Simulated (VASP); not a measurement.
Runs of VASP 6.6.1 on VN2. The typed cell holds 6 atoms: a = 3.974 Å, b = 3.956 Å, c = 3.960 Å, α = 113.92°, β = 112.89°, γ = 102.81°. 

```csv
k mesh,gap on the mesh (eV),pressure (GPa),largest force (eV/Å)
1 × 1 × 1,-,(a),3.24
4 × 4 × 4,none,-14.1,2.88
2 × 2 × 2,none,-11.1,2.27
6 × 6 × 6,none,-14.1,2.90
```

Alike in all rows: task single point; level PBEsol; potentials or basis VASP PAW PBE potentials, release 64 (V_sv, N); no spin polarisation; cell as given; cutoff (eV) 520; smearing gaussian 0.1 eV.

**Question.** Estimate the missing entries.

**Answer.** (a) -15.2.

Caveats: some runs use coarse meshes; the PAW data sets were made with another functional, which shifts forces and pressure a little; the run has no spin polarisation (at least some runs); the cell stands under tension (at least some runs).

A gap of «none» marks levels without a gap at the run's occupations.

Cost: 4 timed runs behind this (PBEsol single point; inputs of 6 atoms) needed 5.5 s to 1.9 min of wall time each, on one MPI rank of AMD EPYC 9R45 (Zen 5). Launch command of the longest: `mpirun -np 1 vasp_std > vasp.out`. The hosts were shared with other jobs, which can slow a run.
